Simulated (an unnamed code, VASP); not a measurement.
CoSi: VASP beside the unnamed code

INCAR

```
SYSTEM = CoSi
PREC = Accurate ; ENCUT = 520
EDIFF = 1E-6 ; ISMEAR = -1
SIGMA = 0.03 ; LREAL = .False.
LASPH = .True. ; NELM = 150
ALGO = Normal ; ISIF = 2
LWAVE = .False. ; LCHARG = .True.
LNONCOLLINEAR = .True. ; MAGMOM = 0 0 0.6 0 0 -0.6 0 0 0 0 0 0
LORBIT = 11 ; LMAXMIX = 4
GGA = PE ; LVHAR = .True.
NBANDS = 40 ; KPAR = 4
```

The input KPOINTS:

```
Automatic mesh
0
Gamma
  13 13 7
  0 0 0
```

POSCAR

```
CoSi
1.0
    2.7813340000      0.0000000000      0.0000000000
    0.0000000000      2.7813340000      0.0000000000
    0.0000000000      0.0000000000      5.5626680000
Co Si
2 2
Direct
    0.0000000000      0.0000000000      0.0000000000
    0.0000000000      0.0000000000      0.5000000000
    0.5000000000      0.5000000000      0.2500000000
    0.5000000000      0.5000000000      0.7500000000
```

Input for the unnamed code:

```yaml
crystal:
  lattice:
    - [2.781334, 0.0, 0.0]
    - [0.0, 2.781334, 0.0]
    - [0.0, 0.0, 5.562668]
  atoms:
    - { symbol: Co, position: [0.0, 0.0, 0.0], spin: 0.6, spin_axis: [0.0, 0.0, 1.0] }
    - { symbol: Co, position: [0.0, 0.0, 0.5], spin: 0.6, spin_axis: [0.0, 0.0, -1.0] }
    - { symbol: Si, position: [0.5, 0.5, 0.25] }
    - { symbol: Si, position: [0.5, 0.5, 0.75] }
magnetization:
  noncollinear: true
kpoints:
  mp_grid: { grid: [13, 13, 7] }
scf:
  occupations: { method: fermi_dirac, width: 0.03 }
  lower_state_search: "off"
hamiltonian:
  xc: pbe
  pseudopotentials: { kind: paw }
output:
  eigenvalues: false
  write_density: true
  write_potential: true
  elf: true
  volumetric_format: npy
```

Alike in both runs: task single point; functional PBE; k mesh 13 × 13 × 7; occupations fermi-dirac, width 0.03 eV; non-collinear spin.

|  | VASP | unnamed code |
| --- | --- | --- |
| version | VASP 6.6.1 | unnamed code |
| potentials or method | VASP PAW PBE potentials, release 64 (Co, Si) | PAW with the unnamed code's default frozen-core files, scalar-relativistic |
| plane-wave cutoff (eV) | 520 | 420 |
| valence electrons in the cell | 26 | 42 |

|  | VASP | unnamed code | unnamed code less VASP |
| --- | --- | --- | --- |
| net moment per atom (μB) | 0.00 | 0.00 | 0.000 |
| size of the moment on the site where the two differ most (μB) | 0.19 | 0.22 | +0.022 |

Site moments also hang on the region over which each program counts them. VASP's potentials hold 26 valence electrons a cell and the unnamed code's 42, so a difference there can come from the potentials and not from the codes.

How long it took:

- unnamed code: 39 s of wall time on 2 threads of an Arm Neoverse V2, started by `dft run input.yaml --threads 2 --pin off --max-ram 6144MiB --backend cpu --events-out ev --progress --plain --runs-dir out`.

Each run was timed once on a host shared with other jobs, which can slow it. A run may also have computed things that aren't shown. The unnamed code was a development build. These times show the scale of the cost.
